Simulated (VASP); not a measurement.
# ZnSiP2 in VASP: a series of runs

Aim: see how the results for ZnSiP2 move with the level of theory and the settings. Levels: LDA, PBEsol. Tasks: single point.

Everything below comes from runs of VASP 6.6.1. Logs are shortened: lines on timing, memory, paths and dates and some standing lists are left out, and cuts for length are marked.

## Step 1: The cell of the first run

It takes space group C2 (No. 5, monoclinic). Conventional cell: a = 7.599 Å, b = 10.355 Å, c = 5.373 Å, α = 90.00°, β = 135.00°, γ = 90.00°. Zn (site symmetry 2) has 4 P at 2.35 Å within 3.1 Å. Zn (site symmetry 2) has 4 P at 2.35 Å within 3.1 Å. Within 3.0 Å of P (site symmetry 1) lie 2 Si at 2.25 to 2.27 Å and 2 Zn at 2.35 Å. P (site symmetry 1) has 2 Si at 2.22 to 2.25 Å and 2 Zn at 2.35 Å within 2.9 Å. Within 3.0 Å of Si (site symmetry 2) lie 4 P at 2.25 Å. Si (site symmetry 2) has 4 P at 2.22 to 2.27 Å within 2.9 Å.

## Step 2: Single point, LDA (last atom moved by 0.05 Å along z, cell strained by -1.0% along z)

Input file INCAR:

```
SYSTEM = ZnSiP2
GGA = CA
ISMEAR = 0
SIGMA = 0.03
LWAVE = .FALSE.
LCHARG = .FALSE.
ISIF = 2
PREC = Accurate
LASPH = .TRUE.
LREAL = .FALSE.
ALGO = Normal
EDIFF = 1E-8
NELM = 120
GGA_COMPAT = .FALSE.
ENCUT = 720
EFERMI = MIDGAP
KPAR = 8
NBANDS = 58
```

Input file KPOINTS:

```
Automatic mesh
0
Gamma
  9 9 9
  0 0 0
```

Input file POSCAR:

```
ZnSiP2
1.0
   -2.6867032364      2.6867032364      5.1777303255
    2.6867032364     -2.6867032364      5.1777303255
    2.6867032364      2.6867032364     -5.1777303255
Zn P Si
2 4 2
Direct
    0.7500000000      0.2500000000      0.5000000000
    0.0000000000      0.0000000000      0.0000000000
    0.1423012000      0.6250000000      0.0173012000
    0.6076988000      0.1250000000      0.9826988000
    0.8750000000      0.8576988000      0.4826988000
    0.3750000000      0.3923012000      0.5173012000
    0.2500000000      0.7500000000      0.5000000000
    0.5047800900      0.5047800900      0.0000000000
```

Potentials or basis: VASP PAW LDA potentials, release 64 (Zn, P, Si).

On the command line:

```
$ cat potpaw_LDA.64/Zn/POTCAR potpaw_LDA.64/P/POTCAR potpaw_LDA.64/Si/POTCAR > POTCAR
$ mpirun -np 8 vasp_std > vasp.out
```

OUTCAR:

```text
SYSTEM = ZnSiP2
   GGA = CA
   ISMEAR = 0
   ISIF = 2
   PREC = Accurate
   LASPH = .TRUE.
   LREAL = .FALSE.
   EDIFF = 1E-8
   NELM = 120
   ENCUT = 720
   EFERMI = MIDGAP

 ion  position               nearest neighbor table
   1  0.750  0.250  0.500-   3 2.35   5 2.35   4 2.35   6 2.35
   2  0.000  0.000  0.000-   6 2.35   4 2.35   5 2.35   3 2.35
   3  0.142  0.625  0.017-   7 2.25   8 2.27   1 2.35   2 2.35
   4  0.608  0.125  0.983-   7 2.25   8 2.27   1 2.35   2 2.35
   5  0.875  0.858  0.483-   8 2.22   7 2.25   2 2.35   1 2.35
   6  0.375  0.392  0.517-   8 2.22   7 2.25   2 2.35   1 2.35
   7  0.250  0.750  0.500-   4 2.25   6 2.25   5 2.25   3 2.25
   8  0.505  0.505  0.000-   5 2.22   6 2.22   3 2.27   4 2.27

  LATTYP: Found a body centered tetragonal cell.
 ALAT       =     5.3734064728
 C/A-ratio  =     1.9271686785

  Lattice vectors:

 A1 = (  -2.6867032364,   2.6867032364,   5.1777303255)
 A2 = (   2.6867032364,  -2.6867032364,   5.1777303255)
 A3 = (   2.6867032364,   2.6867032364,  -5.1777303255)

Analysis of symmetry for initial positions (statically):
=====================================================================
 Subroutine PRICEL returns:
 Original cell was already a primitive cell.

 Routine SETGRP: Setting up the symmetry group for a
 body centered tetragonal supercell.

 Subroutine GETGRP returns: Found  2 space group operations
 (whereof  2 operations were pure point group operations)
 out of a pool of 16 trial point group operations.

The static configuration has the point symmetry C_2 .

Analysis of symmetry for dynamics (positions and initial velocities):
=====================================================================
 Subroutine PRICEL returns:
 Original cell was already a primitive cell.

 Routine SETGRP: Setting up the symmetry group for a
 body centered tetragonal supercell.

 Subroutine GETGRP returns: Found  2 space group operations
 (whereof  2 operations were pure point group operations)
 out of a pool of 16 trial point group operations.

The dynamic configuration has the point symmetry C_2 .

 Subroutine INISYM returns: Found  2 space group operations
 (whereof  2 operations are pure point group operations),
 and found     1 'primitive' translations

----------------------------------------------------------------------------------------

[... 112 lines left out ...]
   POTIM  = 0.5000    time-step for ionic-motion
   TEBEG  =    0.0;   TEEND  =   0.0 temperature during run

   SCALEE = 1.0000    scale energy and forces
   PSTRESS=    0.0 pullay stress
   NELECT =      52.0000    total number of electrons
   NUPDOWN=      -1.0000    fix difference up-down
   EMIN   =  10.00;   EMAX   =-10.00  energy-range for DOS
   EFERMI =   0.00;   METHOD = MIDGAP
   ISMEAR =     0;   SIGMA  =   0.03  broadening in eV -4-tet -1-fermi 0-gaus
   EFERMI_NEDOS =   21; number of points for ismear=-14 and -15
   IALGO  =     38    algorithm
   IMIX   =      4    mixing-type and parameters
     AMIX     =   0.40;   BMIX     =  1.00
     AMIX_MAG =   1.60;   BMIX_MAG =  1.00
  volume/ion in A,a.u.               =      18.69       126.11
  Fermi-wavevector in a.u.,A,eV,Ry     =   1.151321  2.175681 18.035060  1.325540
  Thomas-Fermi vector in A             =   2.287979
   LORBIT       =      0    0 simple, 1 ext, 2 COOP (PROOUT), +10 PAW based schemes
   GGA     = CA    functional components
   LHFCALC =     F    Hartree Fock is set to
   AEXX    =    0.0000 exact exchange contribution
   IVDW    =     0    specifies the selected vdW correction
   LEPSILON=     F    determine dielectric tensor
   LRPA    =     F    only Hartree local field effects (RPA)

   CSHIFT  =0.1000    complex shift for real part using Kramers Kronig

   OMEGAMAX=  -1.0    maximum frequency
 non-spin polarized calculation
 Gauss-broadening in eV      SIGMA  =   0.03
  energy-cutoff  :      720.00
  volume of cell :      149.50
 maximum number of plane-waves:      6606
   NGX = 29   NGY = 29   NGZ = 29

 number of electron      52.0000004 magnetization

 Free energy of the ion-electron system (eV)
  ---------------------------------------------------
  ext. energy  EPLUGINS =         0.00000000
  ---------------------------------------------------
  free energy    TOTEN  =       -42.34182272 eV

  energy without entropy =      -42.34182272  energy(sigma->0) =      -42.34182272

 E-fermi :   5.2158     XC(G=0): -10.1216

 val. band max:        4.6673831860   @ k =   0.0000   0.0000   0.0000
 cond. band min:       5.7641653603   @ k =   0.0000   0.0000   0.0000
 fundamental gap:      1.0967821743
 Fermi energy:         5.2157742731

 k-point     1 :       0.0000    0.0000    0.0000
  band No.  band energies     occupation
      1      -8.4752      2.00000
      2      -5.5453      2.00000
      3      -5.4587      2.00000
      4      -5.4179      2.00000
      5      -3.9799      2.00000
      6      -2.3610      2.00000
[... 973 lines left out ...]
     37      10.5236      0.00000
     38      10.8298      0.00000

 [... further k-points ...]

 [bands above 38 left out]

------------------------ aborting loop because EDIFF is reached ----------------------------------------

  FORCE on cell =-STRESS in cart. coord.  units (eV):
  Direction    XX          YY          ZZ          XY          YZ          ZX
  --------------------------------------------------------------------------------------
  -------------------------------------------------------------------------------------
  Total       -1.9654042     -1.9373041     -1.1328132      0.5322482      0.0000000      0.0000000
  in kB      -21.0631661    -20.7620179    -12.1403186      5.7040843      0.0000000      0.0000000
  external PRESSURE =     -17.9885009 kB  Pullay stress =       0.0000000 kB

 VOLUME and BASIS-vectors are now :
 -----------------------------------------------------------------------------
  energy-cutoff  :      720.00
  volume of cell :      149.50
      direct lattice vectors                 reciprocal lattice vectors
    -2.686703236  2.686703236  5.177730325     0.000000000  0.186101685  0.096567409
     2.686703236 -2.686703236  5.177730325     0.186101685  0.000000000  0.096567409
     2.686703236  2.686703236 -5.177730325     0.186101685  0.186101685  0.000000000

 POSITION                                       TOTAL-FORCE (eV/Angst)
 -----------------------------------------------------------------------------------
     -0.00000      2.68670      2.58887        -0.000000     -0.000000      0.060501
      0.00000      0.00000      0.00000        -0.000000      0.000000     -0.094555
      1.34335     -1.25039      3.88330        -0.118449     -0.095714      0.157096
      1.34335      3.93709     -1.29443         0.118449      0.095714      0.157096
      1.25039      1.34335      6.47216         0.318151      0.137557      0.166119
      1.43632      1.34335      1.29443        -0.318151     -0.137557      0.166119
      2.68670     -0.00000      2.58887        -0.000000     -0.000000      0.116274
      0.00000      0.00000      5.22723        -0.000000     -0.000000     -0.728650
 -----------------------------------------------------------------------------------
    total drift:                               -0.000001     -0.000001     -0.000018

  FREE ENERGIE OF THE ION-ELECTRON SYSTEM (eV)
  ---------------------------------------------------
  free  energy   TOTEN  =       -42.3418227159 eV

  energy  without entropy=      -42.3418227159  energy(sigma->0) =      -42.34182272
```

OSZICAR:

```text
N       E                     dE             d eps       ncg     rms          rms(c)
DAV:   1     0.395076951748E+03    0.39508E+03   -0.24763E+04 23788   0.118E+03
DAV:   2     0.152814266059E+02   -0.37980E+03   -0.33924E+03 23812   0.289E+02
DAV:   3    -0.414557850249E+02   -0.56737E+02   -0.53881E+02 27362   0.101E+02
DAV:   4    -0.438972905351E+02   -0.24415E+01   -0.24233E+01 28950   0.203E+01
DAV:   5    -0.439274029889E+02   -0.30112E-01   -0.30099E-01 28736   0.226E+00    0.121E+01
DAV:   6    -0.425595950499E+02    0.13678E+01   -0.18139E+00 33206   0.301E+01    0.826E+00
DAV:   7    -0.423740247042E+02    0.18557E+00   -0.12838E+00 31854   0.704E+00    0.368E+00
DAV:   8    -0.423452355911E+02    0.28789E-01   -0.86676E-02 35784   0.257E+00    0.989E-01
DAV:   9    -0.423418452245E+02    0.33904E-02   -0.16577E-02 27510   0.457E-01    0.204E-01
DAV:  10    -0.423418156568E+02    0.29568E-04   -0.15958E-03 30544   0.138E-01    0.127E-01
DAV:  11    -0.423418192054E+02   -0.35486E-05   -0.16228E-04 28486   0.559E-02    0.556E-02
DAV:  12    -0.423418252618E+02   -0.60564E-05   -0.31968E-05 28936   0.342E-02    0.113E-02
DAV:  13    -0.423418227282E+02    0.25336E-05   -0.54601E-06 34264   0.245E-02    0.960E-03
DAV:  14    -0.423418227129E+02    0.15258E-07   -0.90753E-07 29104   0.680E-03    0.161E-03
DAV:  15    -0.423418227159E+02   -0.29604E-08   -0.87033E-08 28808   0.396E-03
   1 F= -.42341823E+02 E0= -.42341823E+02  d E =-.353522-149
```

stdout:

```text
POSCAR found type information on POSCAR ZnP Si
 POSCAR found :  3 types and       8 ions
 scaLAPACK will be used
 -----------------------------------------------------------------------------
|                                                                             |
|           W    W    AA    RRRRR   N    N  II  N    N   GGGG   !!!           |
|           W    W   A  A   R    R  NN   N  II  NN   N  G    G  !!!           |
|           W    W  A    A  R    R  N N  N  II  N N  N  G       !!!           |
|           W WW W  AAAAAA  RRRRR   N  N N  II  N  N N  G  GGG   !            |
|           WW  WW  A    A  R   R   N   NN  II  N   NN  G    G                |
|           W    W  A    A  R    R  N    N  II  N    N   GGGG   !!!           |
|                                                                             |
|     For optimal performance we recommend to set                             |
|     This setting can greatly improve the performance of VASP for DFT.       |
|     The default, NCORE=1 might be grossly inefficient on modern             |
|     multi-core architectures or massively parallel machines. Do your        |
|     Unfortunately you need to use the default for GW and RPA                |
|     calculations (for HF NCORE is supported but not extensively tested      |
|     yet).                                                                   |
|                                                                             |
 -----------------------------------------------------------------------------

 LDA part: xc-table for (Slater(with rela. corr.)+CA(PZ))
 , standard interpolation
 POSCAR, INCAR and KPOINTS ok, starting setup
 FFT: planning ... GRIDC
 FFT: planning ... GRID_SOFT
 FFT: planning ... GRID
 WAVECAR not read
 entering main loop
```

Run time: 4.9 min. Hardware: 8 MPI ranks of AMD EPYC 9R45 (Zen 5), shared host; peak memory 1.9 GiB.

Results:

```yaml
Free_energy: -42.3418 eV
Pressure: -1.8 GPa
Largest_force: 0.729 eV/Å
Band_gap_on_the_k_mesh: 1.10 eV
```

Forces in eV/Å, atoms in the order of the input:
```
Zn   0.000  0.000  0.061
Zn   0.000  0.000 -0.095
P   -0.118 -0.096  0.157
P    0.118  0.096  0.157
P    0.318  0.138  0.166
P   -0.318 -0.138  0.166
Si   0.000  0.000  0.116
Si   0.000  0.000 -0.729
```

Levels at points of the mesh, in eV from the valence-band top:
```csv
k point,band 22,band 23,band 24,band 25,band 26,band 27,band 28,band 29,band 30,band 31
"(0.00, 0.00, 0.00)",-2.48,-2.45,-0.22,-0.12,0.00,1.10,1.67,2.57,3.21,3.31
```

Caveat: the cell differs from its parent crystal (last atom moved by 0.05 Å along z, cell strained by -1.0% along z); an odd mesh through Γ misses points on the zone boundary, where band edges can lie.

## Step 3: Single point, PBEsol (atoms moved at random)

Input file INCAR:

```
SYSTEM = ZnSiP2
GGA = PS
ISMEAR = 0
SIGMA = 0.03
LWAVE = .FALSE.
LCHARG = .FALSE.
ISIF = 2
ISYM = 0
PREC = Accurate
LASPH = .TRUE.
LREAL = Auto
ALGO = Normal
EDIFF = 1E-6
NELM = 120
GGA_COMPAT = .FALSE.
ENCUT = 320
EFERMI = MIDGAP
ROPT = -0.00025 -0.00025 -0.00025
NSIM = 4
```

Input file KPOINTS:

```
k-points
0
Gamma
  1 1 1
```

Input file POSCAR:

```
ZnSiP2
1.0
   -5.3734064728      5.3734064728     10.4600612636
    5.3734064728     -5.3734064728     10.4600612636
    2.6867032364      2.6867032364     -5.2300306318
Zn P Si
8 16 8
Direct
    0.3748500000      0.1282950000      0.5068970000
    0.3811090000      0.6245330000      0.5066450000
    0.8760580000      0.1239750000      0.4955040000
    0.8761170000      0.6199580000      0.4890220000
    0.0020430000      0.0065480000      0.0099760000
    0.0007040000      0.4988860000     -0.0067270000
    0.5004570000      0.0005060000      0.0102410000
    0.5020280000      0.5046840000      0.0115800000
    0.0710280000      0.3137580000      0.0179010000
    0.0723270000      0.8185200000      0.0253700000
    0.5698350000      0.3145260000      0.0228730000
    0.5725540000      0.8167360000      0.0259480000
    0.3023140000      0.0544980000      0.9672750000
    0.3018070000      0.5630050000      0.9810550000
    0.8037880000      0.0639050000      0.9895800000
    0.7988020000      0.5624090000      0.9783590000
    0.4394690000      0.4272470000      0.4747400000
    0.4425550000      0.9255410000      0.4865910000
    0.9332650000      0.4291500000      0.4750970000
    0.9374440000      0.9288430000      0.4893480000
    0.1856210000      0.1915650000      0.5132260000
    0.1872910000      0.6968210000      0.5204940000
    0.6871350000      0.1947210000      0.5172150000
    0.6836020000      0.6971260000      0.5132790000
    0.1254900000      0.3779390000      0.5081250000
    0.1268290000      0.8818490000      0.5144500000
    0.6232800000      0.3677750000      0.4933580000
    0.6214130000      0.8770010000      0.5041230000
    0.2475440000      0.2478880000     -0.0119530000
    0.2477880000      0.7525040000     -0.0046770000
    0.7466860000      0.2420810000     -0.0133730000
    0.7456630000      0.7436930000     -0.0155260000
```

Potentials or basis: VASP PAW PBE potentials, release 64 (Zn, P, Si).

On the command line:

```
$ cat potpaw_PBE.64/Zn/POTCAR potpaw_PBE.64/P/POTCAR potpaw_PBE.64/Si/POTCAR > POTCAR
$ mpirun -np 8 vasp_std > vasp.out
```

Wall time 50 s (8 MPI ranks of Intel Xeon Platinum 8488C (Sapphire Rapids), shared host); peak memory 0.22 GiB.

Results (log left out):

```yaml
Free_energy: -159.2075 eV
Pressure: -1.1 GPa
Largest_force: 1.980 eV/Å
Band_gap_on_the_k_mesh: 1.18 eV
```

Forces in eV/Å, atoms in the order of the input:
```
Zn  -0.514  0.163  0.010
Zn   0.189 -0.231  0.004
Zn   0.136  0.312 -0.266
Zn   0.625 -0.024  0.120
Zn  -0.257 -0.371 -0.403
Zn   0.373 -0.220 -0.149
Zn  -0.180 -0.219  0.370
Zn  -0.330 -0.471 -0.055
P    0.164  0.082 -0.555
P    0.074 -0.152 -0.836
P   -0.141  0.070 -0.131
P    0.006  0.251 -0.778
P    1.602  0.764  0.878
P    0.298  0.383  0.383
P   -0.645  0.283  0.026
P   -0.775  0.575  0.151
P    0.528 -0.176 -0.708
P    1.367 -1.144 -0.524
P   -0.167  0.110 -0.165
P    0.012 -0.562  0.147
P    0.268 -0.154  0.515
P   -0.319 -0.034  0.143
P   -0.495  0.514 -0.515
P   -0.295  0.811 -0.058
Si  -0.516 -0.534  0.088
Si  -1.294 -1.021 -0.535
Si   0.393 -0.389  0.935
Si  -0.800  0.221  1.189
Si  -0.059  0.745 -0.285
Si  -0.313  0.491 -0.135
Si   0.649 -0.212  0.535
Si   0.415  0.143  0.603
```

Stress tensor (GPa, compression positive):
```
-0.19 -1.69  2.43
-1.69 -0.06  2.33
 2.43  2.33 -2.98
```

Levels at points of the mesh, in eV from the valence-band top:
```tsv
k point	band 101	band 102	band 103	band 104	band 105	band 106	band 107	band 108
(0.00, 0.00, 0.00)	-0.53	-0.13	-0.12	0.00	1.18	1.77	1.89	1.95
```

Caveat: the k points lie up to 1.02 Å⁻¹ apart; the cell differs from its parent crystal (atoms moved at random); the cutoff is under 1.25 times the usual one of these potentials, so pressure, stress and relaxed cells hold a basis-set (Pulay) error; the PAW data sets were made with another functional, which shifts forces and pressure a little; an odd mesh through Γ misses points on the zone boundary, where band edges can lie.

(Part 1 of 2 ends here.)
